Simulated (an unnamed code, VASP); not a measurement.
**One calculation of Li5Be, two programs**

File INCAR:

```
PREC     = Accurate       # precision mode
ENCUT    = 520            # plane-wave cutoff, eV
EDIFF    = 1E-6           # SCF threshold, eV
ISMEAR   = -1             # smearing method
SIGMA    = 0.08           # smearing width, eV
LREAL    = F              # projectors in reciprocal space
LASPH    = T              # aspherical terms in the spheres
NELM     = 60             # most SCF steps
ALGO     = Normal         # electronic algorithm
ISIF     = 2              # what is computed and relaxed
LWAVE    = F              # write WAVECAR
LCHARG   = F              # write CHGCAR
LDIPOL   = T            
IDIPOL   = 3            
DIPOL    = 0.5 0.5 0.500
GGA      = PS             # functional
NBANDS   = 18             # bands
```

File KPOINTS:

```
Automatic mesh
0
Gamma
  8 8 1
```

The input POSCAR:

```
Li5Be
1.0
    4.8503675482      0.0000000000      0.0000000000
   -2.4251837741      4.2005415145      0.0000000000
    0.0000000000      0.0000000000     24.9504000000
Be Li
1 5
Direct
    0.1666666667      0.3333333333      0.4012928846
    0.5000000000      1.0000000000      0.4446369065
    0.8333333333      0.6666666667      0.4789469193
    0.1666666667      0.3333333333      0.5210530917
    0.5000000000      1.0000000000      0.5553630948
    0.8333333333      0.6666666667      0.5987071029
```

Input for the unnamed code:

```yaml
crystal:
  lattice:
    - [4.8503675482, 0.0, 0.0]
    - [-2.4251837741, 4.2005415145, 0.0]
    - [0.0, 0.0, 24.9504]
  atoms:
    - { symbol: Be, position: [0.1666666667, 0.3333333333, 0.4012928846] }
    - { symbol: Li, position: [0.5, 1.0, 0.4446369065] }
    - { symbol: Li, position: [0.8333333333, 0.6666666667, 0.4789469193] }
    - { symbol: Li, position: [0.1666666667, 0.3333333333, 0.5210530917] }
    - { symbol: Li, position: [0.5, 1.0, 0.5553630948] }
    - { symbol: Li, position: [0.8333333333, 0.6666666667, 0.5987071029] }
kpoints:
  mp_grid: { grid: [8, 8, 1] }
scf:
  occupations: { method: fermi_dirac, width: 0.08 }
hamiltonian:
  xc: pbesol
  pseudopotentials: { kind: all_electron, lapw: { basis_error: 0.001 } }
output:
  forces: true
  stress: true
  eigenvalues: true
efield:
  axis: 3
  amplitude: 0
  dipole_correction: true
```

Alike in both runs: task single point; functional PBEsol; k mesh 8 × 8 × 1; occupations fermi-dirac, width 0.08 eV; no spin polarisation.

|  | VASP | unnamed code |
| --- | --- | --- |
| version | VASP 6.6.1 | unnamed code |
| potentials or method | VASP PAW PBE potentials, release 64 (Be, Li_sv), cutoff 520 eV | all-electron LAPW, scalar-relativistic |

```tsv
	VASP	unnamed code	unnamed code less VASP
rms of the force components (eV/Å)	0.264	0.264	-0.0005
```

VASP's potentials were made for PBE, not for PBEsol. Atom by atom the forces differ by 0.002 eV/Å (rms over components). The unnamed code ran all-electron here, and VASP with PAW potentials.

Noted on VASP's run: the cutoff is under 1.25 times that of the potentials, so the pressure is a little rough.

How long it took:

|  | unnamed code | VASP |
| --- | --- | --- |
| wall time | 9.4 s | not given |
| run on | 2 threads | 1 core |
| processor | Arm Neoverse N1 | Intel Xeon 8259CL |
| launch command | `dft run input.yaml --threads 2 --pin off --max-ram 4096MiB --backend cpu --events-out ev --progress --plain --runs-dir out` | `mpirun -np 1 vasp_std > vasp.out` |

Each run was timed once on a shared host, so it is rough. A run may also have computed things that aren't shown. The unnamed code was a development build.
